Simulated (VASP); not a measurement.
A run of VASP 6.6.1 is set up as follows.

File INCAR:

```
SYSTEM = NiO
  PREC = Accurate
  ENCUT = 520
  EDIFF = 1E-8
  ISMEAR = -1
  SIGMA = 0.03
  LREAL = .False.
  LASPH = .True.
  NELM = 150
  ALGO = Normal
  ISIF = 2
  LWAVE = .False.
  LCHARG = .False.
  ISPIN = 2
  MAGMOM = 1.5 0
  LORBIT = 11
  LMAXMIX = 4
  GGA = PE
  LEFG = .True.
  NBANDS = 19
```

KPOINTS

```
regular mesh
0
Gamma
  16 16 16
  0 0 0
```

The input POSCAR:

```
NiO
1.0
    0.0000000000      2.1293583397      2.1293583397
    2.1293583397      0.0000000000      2.1293583397
    2.1293583397      2.1293583397      0.0000000000
Ni O
1 1
Direct
    0.0000000000      0.0000000000      0.0000000000
    0.5000000000      0.5000000000      0.5000000000
```

Potentials or basis: VASP PAW PBE potentials, release 64 (Ni, O).

The run is started by

```bash
$ cat potpaw_PBE.64/Ni/POTCAR potpaw_PBE.64/O/POTCAR > POTCAR
$ mpirun -np 1 vasp_std > vasp.out
```

(1) Estimate the net moment.

(2) What does it give for the pressure?

## Answers

(1) 1.84 μB per cell.

(2) -5.1 GPa.

Caveat: the cell stands under tension; a cell with one magnetic atom can't hold antiferromagnetic order, which such compounds often take.

Timing: the VASP run behind this (2 atoms in its input) needed 2.6 min (wall time) on one MPI rank of AMD EPYC 7R43 (Zen 3). The host was shared with other jobs, which can slow a run.
